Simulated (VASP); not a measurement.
# PbO (P4/nmm) in VASP: single point with BLYP

Aim: the single point of PbO with BLYP.

Program: VASP 6.6.1. These are calculated values, not measurements. Logs are shortened: lines on timing, memory, paths and dates and some standing lists are left out, and cuts for length are marked.

## 1. The cell of the first run

It takes space group P4/nmm (No. 129, tetragonal). The conventional cell has a = 3.990 Å, b = 3.990 Å, c = 5.010 Å, α = 90.00°, β = 90.00°, γ = 90.00°. Within 3.1 Å of Pb (site symmetry 4mm) lie 4 O at 2.33 Å. Within 3.1 Å of O (site symmetry -4m2) lie 4 Pb at 2.33 Å and 4 O at 2.82 Å.

## 2. Single point, BLYP

INCAR

```
AGGAC    = 1.0          
AGGAX    = 1.0          
ALDAC    = 0.0          
ALDAX    = 1.0          
ALGO     = Normal         # electronic algorithm
EDIFF    = 1E-6           # SCF threshold, eV
ENCUT    = 1340           # plane-wave cutoff, eV
GGA      = B5             # functional
GGA_COMPAT= F            
ISIF     = 2              # what is computed and relaxed
ISMEAR   = 0              # smearing method
LASPH    = T              # aspherical terms in the spheres
LCHARG   = F              # write CHGCAR
LREAL    = F              # projectors in reciprocal space
LWAVE    = F              # write WAVECAR
NBANDS   = 28             # bands
NELM     = 120            # most SCF steps
PREC     = Accurate       # precision mode
SIGMA    = 0.01           # smearing width, eV
```

KPOINTS

```
k-points
0
Gamma
  4 4 4
```

POSCAR

```
PbO
1.0
    3.9900000000      0.0000000000      0.0000000000
    0.0000000000      3.9900000000      0.0000000000
    0.0000000000      0.0000000000      5.0100000000
Pb O
2 2
Direct
    0.0000000000      0.5000000000      0.2400000000
    0.5000000000      0.0000000000      0.7600000000
    0.0000000000      0.0000000000      0.0000000000
    0.5000000000      0.5000000000      0.0000000000
```

Potentials or basis: VASP PAW PBE potentials, release 64 (Pb_d, O_h).

Launch:

```bash
$ cat potpaw_PBE.64/Pb_d/POTCAR potpaw_PBE.64/O_h/POTCAR > POTCAR
$ mpirun -np 1 vasp_std > vasp.out
```

OUTCAR:

```text
EDIFF = 1E-6
   ENCUT = 1340
   GGA = B5
   ISIF = 2
   ISMEAR = 0
   LASPH = T
   LREAL = F
   NELM = 120
   PREC = Accurate

 ion  position               nearest neighbor table
   1  0.000  0.500  0.240-   3 2.33   4 2.33   3 2.33   4 2.33   2 3.71   2 3.71   2 3.71   2 3.71
                             2 3.84   2 3.84   2 3.84   2 3.84
   2  0.500  0.000  0.760-   3 2.33   4 2.33   4 2.33   3 2.33   1 3.71   1 3.71   1 3.71   1 3.71
                             1 3.84   1 3.84   1 3.84   1 3.84
   3  0.000  0.000  0.000-   1 2.33   2 2.33   1 2.33   2 2.33
   4  0.500  0.500  0.000-   1 2.33   2 2.33   2 2.33   1 2.33

  LATTYP: Found a simple tetragonal cell.
 ALAT       =     3.9900000000
 C/A-ratio  =     1.2556390977

  Lattice vectors:

 A1 = (   3.9900000000,   0.0000000000,   0.0000000000)
 A2 = (   0.0000000000,   3.9900000000,   0.0000000000)
 A3 = (   0.0000000000,   0.0000000000,   5.0100000000)

Analysis of symmetry for initial positions (statically):
=====================================================================
 Subroutine PRICEL returns:
 Original cell was already a primitive cell.

 Routine SETGRP: Setting up the symmetry group for a
 simple tetragonal supercell.

 Subroutine GETGRP returns: Found 16 space group operations
 (whereof  8 operations were pure point group operations)
 out of a pool of 16 trial point group operations.

The static configuration has the point symmetry D_2d.
 The point group associated with its full space group is D_4h.

Analysis of symmetry for dynamics (positions and initial velocities):
=====================================================================
 Subroutine PRICEL returns:
 Original cell was already a primitive cell.

 Routine SETGRP: Setting up the symmetry group for a
 simple tetragonal supercell.

 Subroutine GETGRP returns: Found 16 space group operations
 (whereof  8 operations were pure point group operations)
 out of a pool of 16 trial point group operations.

The dynamic configuration has the point symmetry D_2d.
 The point group associated with its full space group is D_4h.

 Subroutine INISYM returns: Found 16 space group operations
 (whereof  8 operations are pure point group operations),
 and found     1 'primitive' translations

[... 89 lines left out ...]
   ENCUT  = 1340.0 eV  98.49 Ry    9.92 a.u.  11.91 11.91 14.95*2*pi/ulx,y,z
   NELM   =    120;   NELMIN=  2; NELMDL= -5     # of ELM steps
   EDIFF  = 0.1E-05   stopping-criterion for ELM
   LREAL  =      F    real-space projection
   EDIFFG = 0.1E-04   stopping-criterion for IOM
   NSW    =      0    number of steps for IOM
   IBRION =     -1    ionic relax: 0-MD 1-quasi-New 2-CG
   NFREE  =      0    steps in history (QN), initial steepest desc. (CG)
   ISIF   =      2    stress and relaxation
   ISYM   =      2    0-nonsym 1-usesym 2-fastsym
   POTIM  = 0.5000    time-step for ionic-motion
   TEBEG  =    0.0;   TEEND  =   0.0 temperature during run
   PSTRESS=    0.0 pullay stress
   NELECT =      40.0000    total number of electrons
   NUPDOWN=      -1.0000    fix difference up-down
   EMIN   =  10.00;   EMAX   =-10.00  energy-range for DOS
   EFERMI =   0.00;   METHOD = LEGACY
   ISMEAR =     0;   SIGMA  =   0.01  broadening in eV -4-tet -1-fermi 0-gaus
   EFERMI_NEDOS =   21; number of points for ismear=-14 and -15
   IALGO  =     38    algorithm
   IMIX   =      4    mixing-type and parameters
     AMIX     =   0.40;   BMIX     =  1.00
     AMIX_MAG =   1.60;   BMIX_MAG =  1.00
  volume/ion in A,a.u.               =      19.94       134.56
  Fermi-wavevector in a.u.,A,eV,Ry     =   1.300670  2.457909 23.017539  1.691741
  Thomas-Fermi vector in A             =   2.431853
   LORBIT       =      0    0 simple, 1 ext, 2 COOP (PROOUT), +10 PAW based schemes
   GGA     = B5    functional components
   LHFCALC =     F    Hartree Fock is set to
   AEXX    =    0.0000 exact exchange contribution
   IVDW    =     0    specifies the selected vdW correction
   LEPSILON=     F    determine dielectric tensor
   LRPA    =     F    only Hartree local field effects (RPA)
 non-spin polarized calculation
 Gauss-broadening in eV      SIGMA  =   0.01
  energy-cutoff  :     1340.00
  volume of cell :       79.76
 maximum number of plane-waves:      8929
 NGX is ok and might be reduce to    48

 number of electron      40.0000000 magnetization

 Free energy of the ion-electron system (eV)
  ---------------------------------------------------
  ext. energy  EPLUGINS =         0.00000000
  ---------------------------------------------------
  free energy    TOTEN  =       -19.90559293 eV

  energy without entropy =      -19.90559293  energy(sigma->0) =      -19.90559293

 E-fermi :   5.7602     XC(G=0):  -9.3401

 val. band max:        5.6342949485   @ k =   0.0000   0.0000   0.0000
 cond. band min:       6.8989406256   @ k =   0.5000   0.5000   0.0000
 fundamental gap:      1.2646456771
 Fermi energy:         5.7601624958

 k-point     1 :       0.0000    0.0000    0.0000
  band No.  band energies     occupation
      1     -12.5060      2.00000
      2     -12.0273      2.00000
      3     -10.3151      2.00000
      4     -10.3151      2.00000
      5     -10.2567      2.00000
      6     -10.2372      2.00000
[... 547 lines left out ...]
     27      16.9077      0.00000
     28      16.9077      0.00000

------------------------ aborting loop because EDIFF is reached ----------------------------------------

  FORCE on cell =-STRESS in cart. coord.  units (eV):
  Direction    XX          YY          ZZ          XY          YZ          ZX
  --------------------------------------------------------------------------------------
  -------------------------------------------------------------------------------------
  Total        3.7740031      3.7740031      2.8137305      0.0000000      0.0000000      0.0000000
  in kB       75.8104920     75.8104920     56.5209651      0.0000000      0.0000000      0.0000000
  external PRESSURE =      69.3806497 kB  Pullay stress =       0.0000000 kB

 VOLUME and BASIS-vectors are now :
 -----------------------------------------------------------------------------
  energy-cutoff  :     1340.00
  volume of cell :       79.76
      direct lattice vectors                 reciprocal lattice vectors
     3.990000000  0.000000000  0.000000000     0.250626566  0.000000000  0.000000000
     0.000000000  3.990000000  0.000000000     0.000000000  0.250626566  0.000000000
     0.000000000  0.000000000  5.010000000     0.000000000  0.000000000  0.199600798

 POSITION                                       TOTAL-FORCE (eV/Angst)
 -----------------------------------------------------------------------------------
      0.00000      1.99500      1.20240         0.000000      0.000000      0.312843
      1.99500      0.00000      3.80760        -0.000000      0.000000     -0.312843
      0.00000      0.00000      0.00000        -0.000000      0.000000      0.000000
      1.99500      1.99500      0.00000         0.000000     -0.000000      0.000000
 -----------------------------------------------------------------------------------
    total drift:                                0.000000      0.000000      0.000000

  FREE ENERGIE OF THE ION-ELECTRON SYSTEM (eV)
  ---------------------------------------------------
  free  energy   TOTEN  =       -19.9055929342 eV

  energy  without entropy=      -19.9055929342  energy(sigma->0) =      -19.90559293
```

Run time: 2.8 min. Hardware: 1 thread of AMD EPYC 7R13 (Zen 3), shared host; peak memory 0.39 GiB.

What came out:

```
Free energy            : -19.9056 eV
Pressure               : 6.9 GPa
Largest force          : 0.313 eV/Å
Band gap on the k mesh : 1.26 eV (least direct gap 2.21 eV)
```

Forces on the atoms (eV/Å):
```
Pb   0.000  0.000  0.313
Pb   0.000  0.000 -0.313
O    0.000  0.000  0.000
O    0.000  0.000  0.000
```

Caveat: the cell stands under pressure; the PAW data sets were made with another functional, which shifts forces and pressure a little; spin-orbit coupling is left out, which moves the levels of the heavy elements. As with any semilocal functional, this BLYP gap is likely too small.
